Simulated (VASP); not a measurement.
# CoSi2 in VASP: single point with PBE

Aim: the single point of CoSi2 with PBE.

Everything below comes from runs of VASP 6.6.1. Logs are shortened: lines on timing, memory, paths and dates and some standing lists are left out, and cuts for length are marked.

### Step 1. The cell of the first run

The cell holds a slab with vacuum, 6 atoms: a = 3.868 Å, b = 3.868 Å, c = 28.064 Å, α = 90.00°, β = 90.00°, γ = 120.00°.

### Step 2. Single point, PBE

File INCAR:

```
SYSTEM = CoSi2
PREC = Accurate
ENCUT = 520
EDIFF = 1E-6
ISMEAR = 0
SIGMA = 0.1
LREAL = .FALSE.
LASPH = .TRUE.
NELM = 120
ALGO = Normal
ISIF = 2
LWAVE = .FALSE.
LCHARG = .FALSE.
LDIPOL = .TRUE.
IDIPOL = 3
DIPOL = 0.5 0.5 0.659
GGA = PE
NBANDS = 26
GGA_COMPAT = .FALSE.
NELMDL = -8
```

File KPOINTS:

```
Automatic mesh
0
G
  9 9 1
  0 0 0
```

File POSCAR:

```
CoSi2
1.0
    3.8677060746      0.0000000000      0.0000000000
   -1.9338530373      3.3495317150      0.0000000000
    0.0000000000      0.0000000000     28.0644396925
Si Co
4 2
Direct
    0.7643081463      0.2356918537      0.5845527283
    0.0959600519      0.9040399481      0.6324413293
    0.4293936359      0.5706063641      0.6874459969
    0.7627902632      0.2372097368      0.7361194615
    0.4303690850      0.5696309150      0.5998663888
    0.0960710362      0.9039289638      0.7124030161
```

Potentials or basis: VASP PAW PBE potentials, release 64 (Si, Co).

Started as:

```sh
$ cat potpaw_PBE.64/Si/POTCAR potpaw_PBE.64/Co/POTCAR > POTCAR
$ mpirun -np 1 vasp_std > vasp.out
```

OUTCAR:

```text
SYSTEM = CoSi2
   PREC = Accurate
   ENCUT = 520
   EDIFF = 1E-6
   ISMEAR = 0
   LREAL = .FALSE.
   LASPH = .TRUE.
   NELM = 120
   ISIF = 2
   GGA = PE
   NELMDL = -8

 ion  position               nearest neighbor table
   1  0.764  0.236  0.585-   5 2.27   5 2.27   5 2.28   2 2.60   2 2.61   2 2.61
   2  0.096  0.904  0.632-   6 2.24   5 2.41   5 2.41   5 2.42   1 2.60   1 2.61   1 2.61   3 2.71
                             3 2.71   3 2.72
   3  0.429  0.571  0.687-   6 2.34   6 2.34   6 2.34   5 2.46   4 2.62   4 2.62   4 2.62   2 2.71
                             2 2.71   2 2.72
   4  0.763  0.237  0.736-   6 2.33   6 2.33   6 2.33   3 2.62   3 2.62   3 2.62
   5  0.430  0.570  0.600-   1 2.27   1 2.27   1 2.28   2 2.41   2 2.41   2 2.42   3 2.46
   6  0.096  0.904  0.712-   2 2.24   4 2.33   4 2.33   4 2.33   3 2.34   3 2.34   3 2.34

  LATTYP: Found a hexagonal cell.
 ALAT       =     3.8677060746
 C/A-ratio  =     7.2560942200

  Lattice vectors:

 A1 = (   3.8677060746,   0.0000000000,   0.0000000000)
 A2 = (  -1.9338530373,   3.3495317150,   0.0000000000)
 A3 = (   0.0000000000,   0.0000000000,  28.0644396925)

Analysis of symmetry for initial positions (statically):
=====================================================================
 Subroutine PRICEL returns:
 Original cell was already a primitive cell.

 Routine SETGRP: Setting up the symmetry group for a
 hexagonal supercell.

 Subroutine GETGRP returns: Found  2 space group operations
 (whereof  2 operations were pure point group operations)
 out of a pool of 24 trial point group operations.

The static configuration has the point symmetry C_1h.

Analysis of symmetry for dynamics (positions and initial velocities):
=====================================================================
 Subroutine PRICEL returns:
 Original cell was already a primitive cell.

 Routine SETGRP: Setting up the symmetry group for a
 hexagonal supercell.

 Subroutine GETGRP returns: Found  2 space group operations
 (whereof  2 operations were pure point group operations)
 out of a pool of 24 trial point group operations.

The dynamic configuration has the point symmetry C_1h.

 Subroutine INISYM returns: Found  2 space group operations
 (whereof  2 operations are pure point group operations),
 and found     1 'primitive' translations

----------------------------------------------------------------------------------------

                                     Primitive cell

  volume of cell :     363.5749

  direct lattice vectors                    reciprocal lattice vectors
     3.867706075  0.000000000  0.000000000     0.258551188  0.149274598  0.000000000
    -1.933853037  3.349531715  0.000000000     0.000000000  0.298549196  0.000000000
     0.000000000  0.000000000 28.064439692     0.000000000  0.000000000  0.035632281

  length of vectors
     3.867706075  3.867706075 28.064439692     0.298549196  0.298549196  0.035632281

  position of ions in fractional coordinates (direct lattice)
     0.764308146  0.235691854  0.584552728
     0.095960052  0.904039948  0.632441329
     0.429393636  0.570606364  0.687445997
     0.762790263  0.237209737  0.736119462
     0.430369085  0.569630915  0.599866389
     0.096071036  0.903928964  0.712403016

  ion indices of the primitive-cell ions
   primitive index   ion index
                 1           1
                 2           2
                 3           3
                 4           4
                 5           5
                 6           6

----------------------------------------------------------------------------------------

 KPOINTS: Automatic mesh

Automatic generation of k-mesh.
 Grid dimensions read from file:
 generate k-points for:    9    9    1

 Generating k-lattice:

  Cartesian coordinates                     Fractional coordinates (reciprocal lattice)
     0.028727910  0.016586066  0.000000000     0.111111111 -0.000000000  0.000000000
     0.000000000  0.033172133  0.000000000     0.000000000  0.111111111  0.000000000
     0.000000000  0.000000000  0.035632281     0.000000000  0.000000000  1.000000000

  Length of vectors
     0.033172133  0.033172133  0.035632281

  Shift w.r.t. Gamma in fractional coordinates (k-lattice)
     0.000000000  0.000000000  0.000000000

 Subroutine IBZKPT returns following result:
 ===========================================

 Found     25 irreducible k-points:

 Following reciprocal coordinates:
            Coordinates               Weight
  0.000000  0.000000  0.000000      1.000000
  0.111111  0.000000  0.000000      4.000000
 -0.111111  0.111111  0.000000      2.000000
  0.222222  0.000000  0.000000      4.000000
 -0.222222  0.222222  0.000000      2.000000
  0.333333  0.000000  0.000000      4.000000
[... 16 lines left out ...]
 -0.222222 -0.444444  0.000000      4.000000
  0.444444  0.333333  0.000000      4.000000
   k-points           NKPTS =     25   k-points in BZ     NKDIM =     25   number of bands    NBANDS=     26
   number of dos      NEDOS =    301   number of ions     NIONS =      6
   total plane-waves  NPLWV = 189000
   dimension x,y,z NGX =    30 NGY =   30 NGZ =  210
   dimension x,y,z NGXF=    60 NGYF=   60 NGZF=  420
   ions per type =               4   2
   NGX,Y,Z   is equivalent  to a cutoff of  12.89, 12.89, 12.44 a.u.
   NGXF,Y,Z  is equivalent  to a cutoff of  25.79, 25.79, 24.88 a.u.
 SYSTEM =  CoSi2
   PREC   = accura    normal or accurate (medium, high low for compatibility)
   ISTART =      0    job   : 0-new  1-cont  2-samecut
   ICHARG =      2    charge: 1-file 2-atom 10-const
   ISPIN  =      1    spin polarized calculation?
   LNONCOLLINEAR =      F non collinear calculations
   LSORBIT =      F    spin-orbit coupling
   LASPH  =      T    aspherical Exc in radial PAW
   ENCUT  =  520.0 eV  38.22 Ry    6.18 a.u.   7.19  7.19 52.18*2*pi/ulx,y,z
   NELM   =    120;   NELMIN=  2; NELMDL= -8     # of ELM steps
   EDIFF  = 0.1E-05   stopping-criterion for ELM
   LREAL  =      F    real-space projection
   EDIFFG = 0.1E-04   stopping-criterion for IOM
   NSW    =      0    number of steps for IOM
   IBRION =     -1    ionic relax: 0-MD 1-quasi-New 2-CG
   NFREE  =      0    steps in history (QN), initial steepest desc. (CG)
   ISIF   =      2    stress and relaxation
   ISYM   =      2    0-nonsym 1-usesym 2-fastsym
   POTIM  = 0.5000    time-step for ionic-motion
   TEBEG  =    0.0;   TEEND  =   0.0 temperature during run
   PSTRESS=    0.0 pullay stress
   NELECT =      34.0000    total number of electrons
   NUPDOWN=      -1.0000    fix difference up-down
   EMIN   =  10.00;   EMAX   =-10.00  energy-range for DOS
   EFERMI =   0.00;   METHOD = LEGACY
   ISMEAR =     0;   SIGMA  =   0.10  broadening in eV -4-tet -1-fermi 0-gaus
   EFERMI_NEDOS =   21; number of points for ismear=-14 and -15
   IALGO  =     38    algorithm
   IMIX   =      4    mixing-type and parameters
     AMIX     =   0.40;   BMIX     =  1.00
     AMIX_MAG =   1.60;   BMIX_MAG =  1.00
  volume/ion in A,a.u.               =      60.60       408.92
  Fermi-wavevector in a.u.,A,eV,Ry     =   0.743082  1.404221  7.512732  0.552170
  Thomas-Fermi vector in A             =   1.838113
   LORBIT       =      0    0 simple, 1 ext, 2 COOP (PROOUT), +10 PAW based schemes
   GGA     = PE    functional components
   LHFCALC =     F    Hartree Fock is set to
   AEXX    =    0.0000 exact exchange contribution
   IVDW    =     0    specifies the selected vdW correction
   LEPSILON=     F    determine dielectric tensor
   LRPA    =     F    only Hartree local field effects (RPA)
 non-spin polarized calculation
 Gauss-broadening in eV      SIGMA  =   0.10
  energy-cutoff  :      520.00
  volume of cell :      363.57
 maximum number of plane-waves:      9831
 NGX is ok and might be reduce to    30
   NGX = 15   NGY = 15   NGZ =105

 dipolmoment           0.000000      0.000000      0.033929 electrons x Angstroem

 number of electron      33.9999997 magnetization

 dipolmoment           0.000000      0.000000     -0.005347 electrons x Angstroem

 Free energy of the ion-electron system (eV)
  ---------------------------------------------------
  ext. energy  EPLUGINS =         0.00000000
  ---------------------------------------------------
  free energy    TOTEN  =       -36.17725258 eV

  energy without entropy =      -36.14920279  energy(sigma->0) =      -36.16322768

 E-fermi :  -1.9245     XC(G=0):  -3.1752

 val. band max:       -1.9279944943   @ k =  -0.1111   0.3333   0.0000
 cond. band min:      -1.9237893218   @ k =   0.2222   0.1111   0.0000
 fundamental gap:      0.0042051725
 Fermi energy:        -1.9245411584

 k-point     1 :       0.0000    0.0000    0.0000
  band No.  band energies     occupation
      1     -14.2539      2.00000
      2     -12.2632      2.00000
      3      -8.5937      2.00000
      4      -5.6434      2.00000
      5      -5.6379      2.00000
      6      -5.4611      2.00000
[... 18 lines left out ...]
     25       1.6357      0.00000
     26       2.5036      0.00000

 k-point     2 :       0.1111    0.0000    0.0000
  band No.  band energies     occupation
      1     -14.0959      2.00000
      2     -12.1073      2.00000
      3      -8.5246      2.00000
      4      -6.2354      2.00000
      5      -5.6825      2.00000
      6      -5.6632      2.00000
[... 18 lines left out ...]
     25       2.7933      0.00000
     26       2.8800      0.00000

 k-point     3 :      -0.1111    0.1111    0.0000
  band No.  band energies     occupation
      1     -14.0959      2.00000
      2     -12.1073      2.00000
      3      -8.5247      2.00000
      4      -6.2398      2.00000
      5      -5.6889      2.00000
      6      -5.6599      2.00000
[... 572 lines left out ...]
 k-point    23 :      -0.2222   -0.4444    0.0000
  band No.  band energies     occupation
      1     -11.4247      2.00000
      2     -10.2886      2.00000
      3      -9.5696      2.00000
      4      -9.1621      2.00000
      5      -7.2135      2.00000
      6      -6.1545      2.00000
[... 18 lines left out ...]
     25       3.5041      0.00000
     26       4.6189      0.00000

 k-point    24 :       0.4444    0.3333    0.0000
  band No.  band energies     occupation
      1     -11.4246      2.00000
      2     -10.2784      2.00000
      3      -9.5883      2.00000
      4      -9.1599      2.00000
      5      -7.2125      2.00000
      6      -6.1564      2.00000
[... 18 lines left out ...]
     25       3.4980      0.00000
     26       4.6115      0.00000

 [... further k-points ...]

------------------------ aborting loop because EDIFF is reached ----------------------------------------

 vacuum level on the upper side and lower side of the slab       (xc-potential included)        -0.044         0.029

  FORCE on cell =-STRESS in cart. coord.  units (eV):
  Direction    XX          YY          ZZ          XY          YZ          ZX
  --------------------------------------------------------------------------------------
  -------------------------------------------------------------------------------------
  Total       -3.7210486     -3.6694116     -0.9946394      0.0447190     -0.0398085      0.0689503
  in kB      -16.3976645    -16.1701137     -4.3831095      0.1970648     -0.1754252      0.3038454
  external PRESSURE =     -12.3169626 kB  Pullay stress =       0.0000000 kB

 VOLUME and BASIS-vectors are now :
 -----------------------------------------------------------------------------
  energy-cutoff  :      520.00
  volume of cell :      363.57
      direct lattice vectors                 reciprocal lattice vectors
     3.867706075  0.000000000  0.000000000     0.258551188  0.149274598  0.000000000
    -1.933853037  3.349531715  0.000000000     0.000000000  0.298549196  0.000000000
     0.000000000  0.000000000 28.064439692     0.000000000  0.000000000  0.035632281

 POSITION                                       TOTAL-FORCE (eV/Angst)
 -----------------------------------------------------------------------------------
      2.50033      0.78946     16.40514        -0.050669      0.029254     -0.472827
     -1.37714      3.02811     17.74911         0.045056     -0.026013     -0.599730
      0.55730      1.91126     19.29279         0.005246     -0.003029     -0.245916
      2.49152      0.79454     20.65878        -0.003156      0.001822     -0.077467
      0.56296      1.90800     16.83491         0.001910     -0.001103      1.313159
     -1.37649      3.02774     19.99319         0.001613     -0.000931      0.082782
 -----------------------------------------------------------------------------------
    total drift:                               -0.000575      0.000332      0.000429

  FREE ENERGIE OF THE ION-ELECTRON SYSTEM (eV)
  ---------------------------------------------------
  free  energy   TOTEN  =       -36.1772525751 eV

  energy  without entropy=      -36.1492027851  energy(sigma->0) =      -36.16322768

 vacuum level on the upper side and lower side of the slab         3.179         3.254
```

Run time: 7.2 min. Hardware: 1 thread of Intel Xeon Platinum 8488C (Sapphire Rapids), shared host; peak memory 0.54 GiB.

Results:

* Free energy: -36.1773 eV
* Largest force: 1.313 eV/Å
* Band gap on the k mesh: zero (bands 17 and 18 overlap by 2.06 eV)

Forces on the atoms (eV/Å):
```
Si  -0.051  0.029 -0.473
Si   0.045 -0.026 -0.600
Si   0.005 -0.003 -0.246
Si  -0.003  0.002 -0.077
Co   0.002 -0.001  1.313
Co   0.002 -0.001  0.083
```

Levels at points of the mesh, in eV from the Fermi level:
```
           k point  band 13  band 14  band 15  band 16  band 17  band 18  band 19  band 20  band 21  band 22
(0.00, 0.00, 0.00)    -1.35    -0.97     0.76     0.77     1.88     2.28     2.47     2.51     2.51     3.42
```

Caveat: the run has no spin polarisation.
